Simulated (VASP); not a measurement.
# N (P2_13) in VASP: a series of runs

N is run at these levels: PBEsol; tasks: single point.

All numbers are computed with VASP 6.6.1; they aren't measurements. Logs are shortened: lines on timing, memory, paths and dates and some standing lists are left out, and cuts for length are marked.

### 1 The cell of the first run

Symmetry: P2_13, No. 198, cubic system. Conventional cell: a = 5.737 Å, b = 5.737 Å, c = 5.737 Å, α = 90.00°, β = 90.00°, γ = 90.00°. N (site symmetry 3) has 1 N at 1.09 Å within 1.5 Å. N (site symmetry 3) has 1 N at 1.09 Å within 1.5 Å.

### 2 Single point, PBEsol (23.60 Å³/atom)

Contents of INCAR:

```
PREC     = Accurate       # precision mode
ENCUT    = 520            # plane-wave cutoff, eV
EDIFF    = 1E-6           # SCF threshold, eV
ISMEAR   = -1             # smearing method
SIGMA    = 0.05           # smearing width, eV
LREAL    = F              # projectors in reciprocal space
LASPH    = T              # aspherical terms in the spheres
NELM     = 60             # most SCF steps
ALGO     = Normal         # electronic algorithm
ISIF     = 2              # what is computed and relaxed
LWAVE    = F              # write WAVECAR
LCHARG   = F              # write CHGCAR
GGA      = PS             # functional
NBANDS   = 30             # bands
```

Contents of KPOINTS:

```
Automatic mesh
0
Gamma
  5 5 5
```

Contents of POSCAR:

```
N
1.0
    5.7365096301      0.0000000000      0.0000000000
    0.0000000000      5.7365096301      0.0000000000
    0.0000000000      0.0000000000      5.7365096301
N
8
Direct
    0.0458611400      0.4541388600      0.5458611400
    0.4541388600      0.5458611400      0.0458611400
    0.5458611400      0.0458611400      0.4541388600
    0.9541388600      0.9541388600      0.9541388600
    0.9360985600      0.5639014400      0.4360985600
    0.5639014400      0.4360985600      0.9360985600
    0.4360985600      0.9360985600      0.5639014400
    0.0639014400      0.0639014400      0.0639014400
```

Potentials or basis: VASP PAW PBE potentials, release 64 (N).

The run is started by

```sh
$ cat potpaw_PBE.64/N/POTCAR > POTCAR
$ mpirun -np 1 vasp_std > vasp.out
```

OUTCAR:

```text
PREC = Accurate
   ENCUT = 520
   EDIFF = 1E-6
   ISMEAR = -1
   LREAL = F
   LASPH = T
   NELM = 60
   ISIF = 2
   GGA = PS

 ion  position               nearest neighbor table
   1  0.046  0.454  0.546-   5 1.09
   2  0.454  0.546  0.046-   6 1.09
   3  0.546  0.046  0.454-   7 1.09
   4  0.954  0.954  0.954-   8 1.09
   5  0.936  0.564  0.436-   1 1.09
   6  0.564  0.436  0.936-   2 1.09
   7  0.436  0.936  0.564-   3 1.09
   8  0.064  0.064  0.064-   4 1.09

  LATTYP: Found a simple cubic cell.
 ALAT       =     5.7365096301

  Lattice vectors:

 A1 = (   5.7365096301,   0.0000000000,   0.0000000000)
 A2 = (   0.0000000000,   5.7365096301,   0.0000000000)
 A3 = (   0.0000000000,   0.0000000000,   5.7365096301)

Analysis of symmetry for initial positions (statically):
=====================================================================
 Subroutine PRICEL returns:
 Original cell was already a primitive cell.

 Routine SETGRP: Setting up the symmetry group for a
 simple cubic supercell.

 Subroutine GETGRP returns: Found 12 space group operations
 (whereof  3 operations were pure point group operations)
 out of a pool of 48 trial point group operations.

The static configuration has the point symmetry C_3 .
 The point group associated with its full space group is T   .

Analysis of symmetry for dynamics (positions and initial velocities):
=====================================================================
 Subroutine PRICEL returns:
 Original cell was already a primitive cell.

 Routine SETGRP: Setting up the symmetry group for a
 simple cubic supercell.

 Subroutine GETGRP returns: Found 12 space group operations
 (whereof  3 operations were pure point group operations)
 out of a pool of 48 trial point group operations.

The dynamic configuration has the point symmetry C_3 .
 The point group associated with its full space group is T   .

 Subroutine INISYM returns: Found 12 space group operations
 (whereof  3 operations are pure point group operations),
 and found     1 'primitive' translations

[... 91 lines left out ...]
   NELM   =     60;   NELMIN=  2; NELMDL= -5     # of ELM steps
   EDIFF  = 0.1E-05   stopping-criterion for ELM
   LREAL  =      F    real-space projection
   EDIFFG = 0.1E-04   stopping-criterion for IOM
   NSW    =      0    number of steps for IOM
   IBRION =     -1    ionic relax: 0-MD 1-quasi-New 2-CG
   NFREE  =      0    steps in history (QN), initial steepest desc. (CG)
   ISIF   =      2    stress and relaxation
   ISYM   =      2    0-nonsym 1-usesym 2-fastsym
   POTIM  = 0.5000    time-step for ionic-motion
   TEBEG  =    0.0;   TEEND  =   0.0 temperature during run
   PSTRESS=    0.0 pullay stress
   NELECT =      40.0000    total number of electrons
   NUPDOWN=      -1.0000    fix difference up-down
   EMIN   =  10.00;   EMAX   =-10.00  energy-range for DOS
   EFERMI =   0.00;   METHOD = LEGACY
   ISMEAR =    -1;   SIGMA  =   0.05  broadening in eV -4-tet -1-fermi 0-gaus
   EFERMI_NEDOS =   21; number of points for ismear=-14 and -15
   IALGO  =     38    algorithm
   IMIX   =      4    mixing-type and parameters
     AMIX     =   0.40;   BMIX     =  1.00
     AMIX_MAG =   1.60;   BMIX_MAG =  1.00
  volume/ion in A,a.u.               =      23.60       159.24
  Fermi-wavevector in a.u.,A,eV,Ry     =   0.975994  1.844361 12.960421  0.952564
  Thomas-Fermi vector in A             =   2.106578
   LORBIT       =      0    0 simple, 1 ext, 2 COOP (PROOUT), +10 PAW based schemes
   GGA     = PS    functional components
   LHFCALC =     F    Hartree Fock is set to
   AEXX    =    0.0000 exact exchange contribution
   IVDW    =     0    specifies the selected vdW correction
   LEPSILON=     F    determine dielectric tensor
   LRPA    =     F    only Hartree local field effects (RPA)
 non-spin polarized calculation
  energy-cutoff  :      520.00
  volume of cell :      188.77
 maximum number of plane-waves:      5105
 NGX is ok and might be reduce to    48

 number of electron      40.0000000 magnetization

 Free energy of the ion-electron system (eV)
  ---------------------------------------------------
  ext. energy  EPLUGINS =         0.00000000
  ---------------------------------------------------
  free energy    TOTEN  =       -68.15822979 eV

  energy without entropy =      -68.15822979  energy(sigma->0) =      -68.15822979

 E-fermi :  -5.4203     XC(G=0):  -6.2410

 val. band max:       -6.6696189686   @ k =   0.4000   0.0000   0.0000
 cond. band min:       0.8351326048   @ k =   0.0000   0.0000   0.0000
 fundamental gap:      7.5047515734
 Fermi energy:        -5.4203390744

 k-point     1 :       0.0000    0.0000    0.0000
  band No.  band energies     occupation
      1     -25.1889      2.00000
      2     -25.1449      2.00000
      3     -25.1449      2.00000
      4     -25.1449      2.00000
      5     -10.0648      2.00000
      6     -10.0648      2.00000
[... 352 lines left out ...]
     29       5.4447      0.00000
     30       5.8057      0.00000

------------------------ aborting loop because EDIFF is reached ----------------------------------------

  FORCE on cell =-STRESS in cart. coord.  units (eV):
  Direction    XX          YY          ZZ          XY          YZ          ZX
  --------------------------------------------------------------------------------------
  -------------------------------------------------------------------------------------
  Total        4.9619400      4.9619400      4.9619400     -0.0000000     -0.0000000      0.0000000
  in kB       42.1132644     42.1132644     42.1132644     -0.0000000     -0.0000000      0.0000000
  external PRESSURE =      42.1132644 kB  Pullay stress =       0.0000000 kB

 VOLUME and BASIS-vectors are now :
 -----------------------------------------------------------------------------
  energy-cutoff  :      520.00
  volume of cell :      188.77
      direct lattice vectors                 reciprocal lattice vectors
     5.736509630  0.000000000  0.000000000     0.174322029  0.000000000  0.000000000
     0.000000000  5.736509630  0.000000000     0.000000000  0.174322029  0.000000000
     0.000000000  0.000000000  5.736509630     0.000000000  0.000000000  0.174322029

 POSITION                                       TOTAL-FORCE (eV/Angst)
 -----------------------------------------------------------------------------------
      0.26308      2.60517      3.13134         1.979374     -1.979374      1.979374
      2.60517      3.13134      0.26308        -1.979374      1.979374      1.979374
      3.13134      0.26308      2.60517         1.979374      1.979374     -1.979374
      5.47343      5.47343      5.47343        -1.979374     -1.979374     -1.979374
      5.36994      3.23483      2.50168        -1.971006      1.971006     -1.971006
      3.23483      2.50168      5.36994         1.971006     -1.971006     -1.971006
      2.50168      5.36994      3.23483        -1.971006     -1.971006      1.971006
      0.36657      0.36657      0.36657         1.971006      1.971006      1.971006
 -----------------------------------------------------------------------------------
    total drift:                                0.000000      0.000000     -0.000000

  FREE ENERGIE OF THE ION-ELECTRON SYSTEM (eV)
  ---------------------------------------------------
  free  energy   TOTEN  =       -68.1582297860 eV

  energy  without entropy=      -68.1582297860  energy(sigma->0) =      -68.15822979
```

OSZICAR:

```text
N       E                     dE             d eps       ncg     rms          rms(c)
DAV:   1     0.252951482691E+03    0.25295E+03   -0.17832E+04   660   0.111E+03
DAV:   2    -0.448875244904E+02   -0.29784E+03   -0.29069E+03   898   0.268E+02
DAV:   3    -0.713173779448E+02   -0.26430E+02   -0.26215E+02   768   0.849E+01
DAV:   4    -0.716612922170E+02   -0.34391E+00   -0.34342E+00   790   0.119E+01
DAV:   5    -0.716643176212E+02   -0.30254E-02   -0.30251E-02   794   0.100E+00    0.163E+01
DAV:   6    -0.688223149656E+02    0.28420E+01   -0.37502E+00   766   0.104E+01    0.940E+00
DAV:   7    -0.681693186671E+02    0.65300E+00   -0.24685E+00   820   0.860E+00    0.256E+00
DAV:   8    -0.681584771386E+02    0.10842E-01   -0.20325E-01   788   0.258E+00    0.410E-01
DAV:   9    -0.681577282738E+02    0.74886E-03   -0.87759E-03   754   0.514E-01    0.189E-01
DAV:  10    -0.681582067538E+02   -0.47848E-03   -0.73978E-04   832   0.190E-01    0.576E-02
DAV:  11    -0.681582271936E+02   -0.20440E-04   -0.43328E-05   844   0.490E-02    0.150E-02
DAV:  12    -0.681582257132E+02    0.14804E-05   -0.98952E-06   762   0.209E-02    0.961E-03
DAV:  13    -0.681582294657E+02   -0.37525E-05   -0.32964E-06   648   0.108E-02    0.138E-03
DAV:  14    -0.681582297860E+02   -0.32035E-06   -0.26363E-07   612   0.343E-03
   1 F= -.68158230E+02 E0= -.68158230E+02  d E =-.316216E-10
```

stdout:

```text
POSCAR found type information on POSCAR N
 POSCAR found :  1 types and       8 ions
 scaLAPACK will be used
 -----------------------------------------------------------------------------
|                                                                             |
|                                                                             |
|     You enforced a specific xc type in the INCAR file but a different       |
|     I HOPE YOU KNOW WHAT YOU ARE DOING!                                     |
|                                                                             |
 -----------------------------------------------------------------------------

 LDA part: xc-table for (Slater+PW92), standard interpolation
 POSCAR, INCAR and KPOINTS ok, starting setup
 FFT: planning ... GRIDC
 FFT: planning ... GRID_SOFT
 FFT: planning ... GRID
 WAVECAR not read
 entering main loop
```

It took 45 s on 1 thread of AMD EPYC 9R45 (Zen 5), shared host; peak memory 0.28 GiB.

What came out:

```
Free energy            : -68.1582 eV
Pressure               : 4.2 GPa
Largest force          : 3.428 eV/Å
Band gap on the k mesh : 7.50 eV (least direct gap 7.52 eV)
```

Forces in eV/Å, atoms in the order of the input:
```
N    1.979 -1.979  1.979
N   -1.979  1.979  1.979
N    1.979  1.979 -1.979
N   -1.979 -1.979 -1.979
N   -1.971  1.971 -1.971
N    1.971 -1.971 -1.971
N   -1.971 -1.971  1.971
N    1.971  1.971  1.971
```

Caveat: the standard files for N, O and F lose accuracy on very short bonds; the cell stands under pressure; this functional lacks dispersion, which holds the molecules together, so the pressure and a relaxed volume are unreliable; the PAW data sets were made with another functional, which shifts forces and pressure a little; an odd mesh through Γ misses points on the zone boundary, where band edges can lie.

### 3 Single point, PBEsol (24.09 Å³/atom)

This run uses another cell than the first one, of 24.09 Å³/atom.

Contents of INCAR:

```
PREC     = Accurate       # precision mode
ENCUT    = 520            # plane-wave cutoff, eV
EDIFF    = 1E-7           # SCF threshold, eV
ISMEAR   = -1             # smearing method
SIGMA    = 0.05           # smearing width, eV
LREAL    = F              # projectors in reciprocal space
LASPH    = T              # aspherical terms in the spheres
NELM     = 80             # most SCF steps
ALGO     = Normal         # electronic algorithm
ISIF     = 2              # what is computed and relaxed
LWAVE    = F              # write WAVECAR
LCHARG   = T              # write CHGCAR
GGA      = PS             # functional
LELF     = T              # ELF
LVHAR    = T            
NBANDS   = 30             # bands
```

KPOINTS is that of step 2.

Edit POSCAR of step 2 so:

```diff
@@ -2,5 +2,5 @@
 1.0
-    5.7365096301      0.0000000000      0.0000000000
-    0.0000000000      5.7365096301      0.0000000000
-    0.0000000000      0.0000000000      5.7365096301
+    5.7760730157      0.0000000000      0.0000000000
+    0.0000000000      5.7760730157      0.0000000000
+    0.0000000000      0.0000000000      5.7760730157
 N
```

Potentials or basis: VASP PAW PBE potentials, release 64 (N).

The run is started by

```sh
$ cat potpaw_PBE.64/N/POTCAR > POTCAR
$ mpirun -np 1 vasp_std > vasp.out
```

OUTCAR:

```text
PREC = Accurate
   ENCUT = 520
   EDIFF = 1E-7
   ISMEAR = -1
   LREAL = F
   LASPH = T
   NELM = 80
   ISIF = 2
   GGA = PS

 ion  position               nearest neighbor table
   1  0.046  0.454  0.546-   5 1.10
   2  0.454  0.546  0.046-   6 1.10
   3  0.546  0.046  0.454-   7 1.10
   4  0.954  0.954  0.954-   8 1.10
   5  0.936  0.564  0.436-   1 1.10
   6  0.564  0.436  0.936-   2 1.10
   7  0.436  0.936  0.564-   3 1.10
   8  0.064  0.064  0.064-   4 1.10

  LATTYP: Found a simple cubic cell.
 ALAT       =     5.7760730157

  Lattice vectors:

 A1 = (   5.7760730157,   0.0000000000,   0.0000000000)
 A2 = (   0.0000000000,   5.7760730157,   0.0000000000)
 A3 = (   0.0000000000,   0.0000000000,   5.7760730157)

Analysis of symmetry for initial positions (statically):
=====================================================================
[... 173 lines left out ...]

 val. band max:       -6.7366631327   @ k =   0.4000   0.0000   0.0000
 cond. band min:       0.7134816481   @ k =   0.0000   0.0000   0.0000
 fundamental gap:      7.4501447809
 Fermi energy:        -5.4907809620

 k-point     1 :       0.0000    0.0000    0.0000
  band No.  band energies     occupation
      1     -25.1323      2.00000
      2     -25.0905      2.00000
      3     -25.0905      2.00000
      4     -25.0905      2.00000
      5     -10.1733      2.00000
      6     -10.1733      2.00000
[... 352 lines left out ...]
     29       5.3078      0.00000
     30       5.6699      0.00000

------------------------ aborting loop because EDIFF is reached ----------------------------------------

  FORCE on cell =-STRESS in cart. coord.  units (eV):
  Direction    XX          YY          ZZ          XY          YZ          ZX
  --------------------------------------------------------------------------------------
  -------------------------------------------------------------------------------------
  Total        3.0695804      3.0695804      3.0695804      0.0000000      0.0000000      0.0000000
  in kB       25.5206408     25.5206408     25.5206408      0.0000000      0.0000000      0.0000000
  external PRESSURE =      25.5206408 kB  Pullay stress =       0.0000000 kB

 VOLUME and BASIS-vectors are now :
 -----------------------------------------------------------------------------
  energy-cutoff  :      520.00
  volume of cell :      192.71
      direct lattice vectors                 reciprocal lattice vectors
     5.776073016  0.000000000  0.000000000     0.173128005  0.000000000  0.000000000
     0.000000000  5.776073016  0.000000000     0.000000000  0.173128005  0.000000000
     0.000000000  0.000000000  5.776073016     0.000000000  0.000000000  0.173128005

 POSITION                                       TOTAL-FORCE (eV/Angst)
 -----------------------------------------------------------------------------------
      0.26490      2.62314      3.15293         1.225408     -1.225408      1.225408
      2.62314      3.15293      0.26490        -1.225408      1.225408      1.225408
      3.15293      0.26490      2.62314         1.225408      1.225408     -1.225408
      5.51118      5.51118      5.51118        -1.225408     -1.225408     -1.225408
      5.40697      3.25714      2.51894        -1.217848      1.217848     -1.217848
      3.25714      2.51894      5.40697         1.217848     -1.217848     -1.217848
      2.51894      5.40697      3.25714        -1.217848     -1.217848      1.217848
      0.36910      0.36910      0.36910         1.217848      1.217848      1.217848
 -----------------------------------------------------------------------------------
    total drift:                                0.000000      0.000000     -0.000000

  FREE ENERGIE OF THE ION-ELECTRON SYSTEM (eV)
  ---------------------------------------------------
  free  energy   TOTEN  =       -68.2467348582 eV

  energy  without entropy=      -68.2467348582  energy(sigma->0) =      -68.24673486
```

OSZICAR:

```text
N       E                     dE             d eps       ncg     rms          rms(c)
DAV:   1     0.247835425102E+03    0.24784E+03   -0.17682E+04   660   0.111E+03
DAV:   2    -0.454557978314E+02   -0.29329E+03   -0.28753E+03   874   0.266E+02
DAV:   3    -0.712413899849E+02   -0.25786E+02   -0.25567E+02   774   0.844E+01
DAV:   4    -0.715786619933E+02   -0.33727E+00   -0.33675E+00   778   0.118E+01
DAV:   5    -0.715817493773E+02   -0.30874E-02   -0.30865E-02   848   0.101E+00    0.161E+01
DAV:   6    -0.688854270691E+02    0.26963E+01   -0.35252E+00   748   0.101E+01    0.927E+00
DAV:   7    -0.682573275728E+02    0.62810E+00   -0.23431E+00   814   0.835E+00    0.248E+00
DAV:   8    -0.682468315501E+02    0.10496E-01   -0.19387E-01   780   0.251E+00    0.394E-01
DAV:   9    -0.682462351719E+02    0.59638E-03   -0.79103E-03   752   0.489E-01    0.183E-01
DAV:  10    -0.682467172381E+02   -0.48207E-03   -0.70579E-04   850   0.186E-01    0.567E-02
DAV:  11    -0.682467318629E+02   -0.14625E-04   -0.36850E-05   842   0.469E-02    0.142E-02
DAV:  12    -0.682467308602E+02    0.10027E-05   -0.91962E-06   756   0.200E-02    0.942E-03
DAV:  13    -0.682467345199E+02   -0.36597E-05   -0.31439E-06   720   0.106E-02    0.143E-03
DAV:  14    -0.682467348236E+02   -0.30362E-06   -0.23576E-07   680   0.320E-03    0.112E-03
DAV:  15    -0.682467348582E+02   -0.34665E-07   -0.50434E-08   548   0.165E-03
   1 F= -.68246735E+02 E0= -.68246735E+02  d E =-.350927E-10
```

Wall time 50 s (1 thread of AMD EPYC 9R45 (Zen 5), shared host); peak memory 0.28 GiB.

What came out:

| Item | Value |
| --- | --- |
| Free energy | -68.2467 eV |
| Pressure | 2.6 GPa |
| Largest force | 2.122 eV/Å |
| Band gap on the k mesh | 7.45 eV (least direct gap 7.47 eV) |

Forces on the atoms (eV/Å):
```
N    1.225 -1.225  1.225
N   -1.225  1.225  1.225
N    1.225  1.225 -1.225
N   -1.225 -1.225 -1.225
N   -1.218  1.218 -1.218
N    1.218 -1.218 -1.218
N   -1.218 -1.218  1.218
N    1.218  1.218  1.218
```

Levels at points of the mesh, in eV from the valence-band top:
```tsv
k point	band 18	band 19	band 20	band 21	band 22	band 23
(0.00, 0.00, 0.00)	-0.02	-0.02	-0.02	7.45	7.45	7.45
```

Caveat: the standard files for N, O and F lose accuracy on very short bonds; this functional lacks dispersion, which holds the molecules together, so the pressure and a relaxed volume are unreliable; the PAW data sets were made with another functional, which shifts forces and pressure a little; an odd mesh through Γ misses points on the zone boundary, where band edges can lie.

(Part 1 of 2 ends here.)
